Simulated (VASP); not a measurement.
Here is a VASP 6.6.1 calculation.

Contents of INCAR:

```
SYSTEM = ZnO
PREC = Accurate
ENCUT = 600
EDIFF = 1E-7
ISMEAR = 0
SIGMA = 0.01
LREAL = .False.
LASPH = .True.
NELM = 120
ALGO = Normal
ISIF = 3
LWAVE = .False.
LCHARG = .False.
IBRION = 2
NSW = 80
EDIFFG = -0.01
ISYM = 0
GGA_COMPAT = .False.
NELMIN = 4
```

File KPOINTS:

```
Automatic mesh
0
Gamma
  4 4 2
  0.5 0.5 0.5
```

File POSCAR:

```
ZnO
1.0
    3.2493080000      0.0000000000      0.0000000000
   -1.6246540000      2.8139832727      0.0000000000
    0.0000000000      0.0000000000      5.2057090000
Zn O
2 2
Direct
    0.3333333333      0.6666666667      0.5000000000
    0.6666666667      0.3333333333      0.0000000000
    0.6666666667      0.3333333333      0.3790100000
    0.3333333333      0.6666666667      0.8790100000
```

Potentials or basis: VASP PAW LDA potentials, release 64 (Zn, O).

Command:

```console
$ cat potpaw_LDA.64/Zn/POTCAR potpaw_LDA.64/O/POTCAR > POTCAR
$ mpirun -np 1 vasp_std > vasp.out
```

**Question.** Estimate the relaxed cell.

**Answer.** a = 3.192 Å, b = 3.192 Å, c = 5.168 Å, α = 90.00°, β = 90.00°, γ = 120.00°.

**Question.** Predict the relaxed volume.

**Answer.** 11.40 Å³/atom.

**Question.** Predict the band gap on the k mesh.

**Answer.** 2.78 eV.

Final structure:
```
Zn O
1.0
     3.19214    0.00000    0.00000
    -1.59607    2.76447    0.00000
     0.00000    0.00000    5.16770
Zn O
2 2
Direct
  0.33333 0.66667 0.50050
  0.66667 0.33333 0.00050
  0.66667 0.33333 0.37851
  0.33333 0.66667 0.87851
```

Caveat: the k points lie up to 0.61 Å⁻¹ apart in the final cell; a shifted mesh leaves out Γ, where band edges can lie. LDA usually gives volumes a few per cent too small.

The LDA cell relaxation behind this (4 atoms in its input) took 12 min of wall time on one MPI rank of Intel Xeon 8481C. The host was shared, so the time is rough.
